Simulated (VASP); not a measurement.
A run of VASP 6.6.1 is set up as follows.

The input INCAR:

```
SYSTEM = NiO
PREC = Accurate ; ENCUT = 600
EDIFF = 1E-6 ; ISMEAR = -1
SIGMA = 0.02 ; LREAL = .FALSE.
LASPH = .TRUE. ; NELM = 200
ALGO = Normal ; ISIF = 2
LWAVE = .FALSE. ; LCHARG = .FALSE.
ISPIN = 2 ; MAGMOM = 0 4
LORBIT = 11 ; NUPDOWN = 4.0
LMAXMIX = 4 ; LDAU = .TRUE.
LDAUTYPE = 2 ; LDAUL = -1 2
LDAUU = 0 6.2 ; LDAUJ = 0 0
LDAUPRINT = 1 ; GGA = PE
NBANDS = 19 ; GGA_COMPAT = .FALSE.
```

Contents of KPOINTS:

```
regular mesh
0
G
  8 8 8
  0 0 0
```

POSCAR

```
NiO
1.0
    0.0000000000      2.0885500000      2.0885500000
    2.0885500000      0.0000000000      2.0885500000
    2.0885500000      2.0885500000      0.0000000000
O Ni
1 1
Direct
    0.5000000000      0.5000000000      0.5000000000
    0.0000000000      0.0000000000      0.0000000000
```

Potentials or basis: VASP PAW PBE potentials, release 64 (O, Ni).

Command:

```sh
$ cat potpaw_PBE.64/O/POTCAR potpaw_PBE.64/Ni/POTCAR > POTCAR
$ mpirun -np 1 vasp_std > vasp.out
```

(1) Predict the pressure.

## Answers

(1) 78.8 GPa.

Caveat: the cell stands under pressure; the total moment is fixed, so each spin has its own Fermi level and the state may be an excited one; a cell with one magnetic atom can't hold antiferromagnetic order, which such compounds often take.

Timing: the PBE+U single point behind this (2 atoms in its input) took 28 s (wall time) on one MPI rank of Intel Xeon 8481C. The host was shared with other jobs, which can slow a run.
